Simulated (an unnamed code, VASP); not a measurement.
One calculation of CO2, two programs

Contents of INCAR:

```
  PREC = Accurate
  ENCUT = 520
  EDIFF = 1E-6
  ISMEAR = 0
  SIGMA = 0.05
  LREAL = False
  LASPH = True
  NELM = 60
  ALGO = Normal
  ISIF = 2
  LWAVE = False
  LCHARG = True
  GGA = PE
  LELF = True
  LVHAR = True
  NBANDS = 44
```

File KPOINTS:

```
Automatic mesh
0
Gamma
  4 4 4
```

File POSCAR:

```
CO2
1.0
    6.3727039923      0.0000000000      0.0000000000
    0.0000000000      6.3727039923      0.0000000000
    0.0000000000      0.0000000000      5.6487648188
C O
4 8
Direct
    0.0000000000      0.0000000000      0.0000000000
    0.5000000000      0.0000000000      0.5000000000
    0.5000000000      0.5000000000      0.0000000000
    0.0000000000      0.5000000000      0.5000000000
    0.1114834447      0.1114834447      0.1114834447
    0.3885165553      0.8885165553      0.6114834447
    0.6114834447      0.3885165553      0.8885165553
    0.8885165553      0.6114834447      0.3885165553
    0.8885165553      0.8885165553      0.8885165553
    0.6114834447      0.1114834447      0.3885165553
    0.3885165553      0.6114834447      0.1114834447
    0.1114834447      0.3885165553      0.6114834447
```

Input for the unnamed code:

```yaml
crystal:
  lattice:
    - [6.3727039923, 0.0, 0.0]
    - [0.0, 6.3727039923, 0.0]
    - [0.0, 0.0, 5.6487648188]
  atoms:
    - { symbol: C, position: [0.0, 0.0, 0.0] }
    - { symbol: C, position: [0.5, 0.0, 0.5] }
    - { symbol: C, position: [0.5, 0.5, 0.0] }
    - { symbol: C, position: [0.0, 0.5, 0.5] }
    - { symbol: O, position: [0.1114834447, 0.1114834447, 0.1114834447] }
    - { symbol: O, position: [0.3885165553, 0.8885165553, 0.6114834447] }
    - { symbol: O, position: [0.6114834447, 0.3885165553, 0.8885165553] }
    - { symbol: O, position: [0.8885165553, 0.6114834447, 0.3885165553] }
    - { symbol: O, position: [0.8885165553, 0.8885165553, 0.8885165553] }
    - { symbol: O, position: [0.6114834447, 0.1114834447, 0.3885165553] }
    - { symbol: O, position: [0.3885165553, 0.6114834447, 0.1114834447] }
    - { symbol: O, position: [0.1114834447, 0.3885165553, 0.6114834447] }
basis:
  ecutwfc: 520.0
kpoints:
  mp_grid: { grid: [4, 4, 4] }
hamiltonian:
  xc: pbe
scf:
  occupations: { method: gaussian, width: 0.05 }
output:
  forces: true
  stress: true
  eigenvalues: true
```

Alike in both runs: task single point; functional PBE; k mesh 4 × 4 × 4; occupations gaussian, width 0.05 eV; no spin polarisation.

|  | VASP | unnamed code |
| --- | --- | --- |
| version | VASP 6.6.1 | unnamed code |
| potentials or method | VASP PAW PBE potentials, release 64 (C, O) | scalar-relativistic, plane waves, PAW |
| plane-wave cutoff (eV) | 520 | 520 |
| valence electrons in the cell | 64 | 64 |

|  | VASP | unnamed code | unnamed code less VASP |
| --- | --- | --- | --- |
| gap on the k mesh at the Fermi level (eV) | 6.41 | 6.43 | +0.017 |
| least direct gap on the mesh (eV) | 6.41 | 6.43 | +0.017 |
| pressure (GPa) | -2.4 | -3.4 | -1.05 |
| traceless stress, the component that is largest in VASP (GPa) | 0.55 | 0.74 | +0.184 |
| rms of the force components (eV/Å) | 0.461 | 0.728 | +0.2668 |

Atom by atom the forces differ by 0.267 eV/Å (rms over components).

Noted on VASP's run: the standard files for N, O and F lose accuracy on very short bonds.

Cost of the runs:

|  | unnamed code | VASP |
| --- | --- | --- |
| wall time | 6.2 s | not given |
| run on | 2 threads | 1 core |
| processor | Intel Xeon 6975P-C (Granite Rapids) | Intel Xeon 6975P-C (Granite Rapids) |
| launch command | `dft run input.yaml --threads 2 --pin off --max-ram 4096MiB --backend cpu --events-out ev --progress --plain --runs-dir out` | `mpirun -np 1 vasp_std > vasp.out` |

Each run was timed once on a shared host, so it is rough. A run may also have computed things that aren't shown. The unnamed code was a development build. These times show the scale of the cost.
